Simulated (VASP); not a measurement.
Set up this calculation in VASP 6.6.1, as the native input.

```yaml
Task: single point
Functional: PBEsol
Potentials_or_basis: VASP PAW PBE potentials, release 64 (Al, Co)
Cutoff: 520 eV
k_mesh: 16 × 16 × 16
Occupations: gaussian, width 0.15 eV
Spin: no spin polarisation
Dipole_correction: no
Further_INCAR_settings: ALGO = Normal; EDIFF = 1e-06; NBANDS = 13
```

The structure of AlCo lies in POSCAR:

```
AlCo
1.0
    2.7348211137      0.0000000000      0.0000000000
    0.0000000000      2.7348211137      0.0000000000
    0.0000000000      0.0000000000      2.8616942581
Al Co
1 1
Direct
    0.0000000000      0.0000000000      0.0000000000
    0.5000000000      0.5000000000      0.5000000000
```

This cell differs from its parent crystal: strain -0.030 along x and y, +0.015 along z.

One way to write it, as run:

INCAR

```
SYSTEM = AlCo
ALGO = Normal ; EDIFF = 1E-6
ENCUT = 520 ; GGA = PS
ISIF = 2 ; ISMEAR = 0
LASPH = .TRUE. ; LCHARG = .FALSE.
LREAL = .FALSE. ; LWAVE = .FALSE.
NBANDS = 13 ; NELM = 60
PREC = Accurate ; SIGMA = 0.15
```

KPOINTS

```
k-points
0
G
  16 16 16
  0 0 0
```

Potentials or basis: VASP PAW PBE potentials, release 64 (Al, Co).

Command:

```bash
$ cat potpaw_PBE.64/Al/POTCAR potpaw_PBE.64/Co/POTCAR > POTCAR
$ mpirun -np 1 vasp_std > vasp.out
```

It gave:

```
Pressure               : 11.1 GPa
Band gap on the k mesh : zero (bands 6 and 7 overlap by 2.59 eV)
```

Caveat: the cell differs from its parent crystal (strain -0.030 along x and y, +0.015 along z); the cell stands under pressure; the PAW data sets were made with another functional, which shifts forces and pressure a little; the run has no spin polarisation.

Run time: 100 s on 1 thread of Intel Xeon 8259CL (shared host), peak memory 0.23 GiB.
